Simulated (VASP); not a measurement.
A run of VASP 6.6.1 is set up as follows.

INCAR

```
PREC = Accurate ; ENCUT = 520
EDIFF = 1E-6 ; ISMEAR = 0
SIGMA = 0.1 ; LREAL = F
LASPH = T ; NELM = 150
ALGO = Normal ; ISIF = 2
LWAVE = F ; LCHARG = T
ISPIN = 2 ; MAGMOM = 0.26 0.26 0.91 0 0 0
LORBIT = 11 ; LMAXMIX = 4
GGA = PE ; LELF = T
LVHAR = T ; NBANDS = 35
```

File KPOINTS:

```
Automatic mesh
0
Gamma
  8 8 6
```

The input POSCAR:

```
Sc3B2Sb
1.0
    5.2308647729      0.0000000000      0.0000000000
    0.0000000000      5.2308647729      0.0000000000
    0.0000000000      0.0000000000      5.9255857849
Sc B Sb
3 2 1
Direct
    0.0000000000      0.5000000000      0.0000000000
    0.5000000000      0.0000000000      0.0000000000
    0.0000000000      0.0000000000      0.5000000000
    0.5000000000      0.5000000000      0.6290949669
    0.5000000000      0.5000000000      0.3709050331
    0.5000000000      0.5000000000      0.0000000000
```

Potentials or basis: VASP PAW PBE potentials, release 64 (Sc_sv, B, Sb).

Run with:

```console
$ cat potpaw_PBE.64/Sc_sv/POTCAR potpaw_PBE.64/B/POTCAR potpaw_PBE.64/Sb/POTCAR > POTCAR
$ mpirun -np 1 vasp_std > vasp.out
```

Task: Predict the site moments.

Result: Sc +0.32, +0.71 (each value once); B -0.04; Sb -0.01 μB.

Task: Predict the largest force.

Result: 0.073 eV/Å.

Task: What does it give for the pressure?

Result: 0.1 GPa.

Forces on the atoms (eV/Å):
```
Sc   0.000  0.000  0.000
Sc   0.000  0.000  0.000
Sc   0.000  0.000  0.000
B    0.000  0.000 -0.073
B    0.000  0.000  0.073
Sb   0.000  0.000  0.000
```

The PBE single point behind this (6 atoms in its input) took 21 min (wall time) on one MPI rank of virtual AMD Turin. The host was shared with other jobs.
